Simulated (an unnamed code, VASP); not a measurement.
HgTe: VASP beside the unnamed code

Contents of POSCAR:

```
HgTe
1.0
    0.0840379840      3.2891578872      3.2891578872
    3.2891578872      0.0840379840      3.2891578872
    3.3731958712      3.3731958712      0.0000000000
Hg Te
1 1
Direct
    0.0053906256      0.0053906256     -0.0053906256
    0.2446093744      0.2446093744      0.2553906256
```

INCAR.step1

```
SYSTEM = HgTe
ALGO = Normal ; EDIFF = 1E-4
ENCUT = 520 ; GGA = PE
ISMEAR = -1 ; LASPH = .True.
LCHARG = .False. ; LREAL = .False.
LWAVE = .True. ; NBANDS = 16
NELM = 80 ; PREC = Accurate
SIGMA = 0.02
```

Contents of INCAR.step2:

```
SYSTEM = HgTe
ALGO = Normal ; EDIFF = 1E-6
ENCUT = 520 ; ISIF = 2
ISMEAR = -1 ; ISTART = 1
LASPH = .True. ; LCHARG = .False.
LMIXTAU = .True. ; LREAL = .False.
LWAVE = .False. ; METAGGA = R2SCAN
NBANDS = 16 ; NELM = 80
PREC = Accurate ; SIGMA = 0.02
```

The input KPOINTS:

```
k-points
0
Gamma
  6 6 6
  0 0 0
```

Input for the unnamed code:

```yaml
crystal:
  lattice:
    - [0.084037984, 3.2891578872, 3.2891578872]
    - [3.2891578872, 0.084037984, 3.2891578872]
    - [3.3731958712, 3.3731958712, 0.0]
  atoms:
    - { symbol: Hg, position: [0.0053906256, 0.0053906256, -0.0053906256] }
    - { symbol: Te, position: [0.2446093744, 0.2446093744, 0.2553906256] }
kpoints:
  mp_grid: { grid: [6, 6, 6] }
  band_path:
    path:
      - [0.0, 0.0, 0.0]
      - [-0.5, -0.5, 0.0]
      - [-0.375, -0.375, 0.25]
      - [-0.375, 0.0, 0.375]
      - [0.0, 0.0, 0.5]
      - [-0.5, -0.25, 0.25]
    npoints: 1
hamiltonian:
  xc: r2scan
scf:
  occupations: { method: fermi_dirac, width: 0.02 }
  n_extra_bands: 4
output:
  forces: true
  stress: true
  eigenvalues: true
```

Change from the starting cell: shear_xy strain +5.1%.

Alike in both runs: task single point; functional r2SCAN; k mesh 6 × 6 × 6; occupations fermi-dirac, width 0.02 eV; no spin polarisation.

```csv
,VASP,unnamed code
version,VASP 6.6.1,unnamed code
potentials or method,"VASP PAW PBE potentials, release 64 (Hg, Te)","plane waves, PAW"
plane-wave cutoff (eV),520,500
valence electrons in the cell,18,36
```

```tsv
	VASP	unnamed code	unnamed code less VASP
pressure (GPa)	0.0	0.0	-0.06
traceless stress, the component that is largest in VASP (GPa)	-1.02	-1.02	+0.004
```

VASP's potentials were made for PBE, not for r2SCAN. With one functional, cell and mesh, what is left measures potentials, basis and numerics. VASP's potentials hold 18 valence electrons a cell and the unnamed code's 36, so a difference there can come from the potentials and not from the codes.

Neither program's run includes spin-orbit coupling.
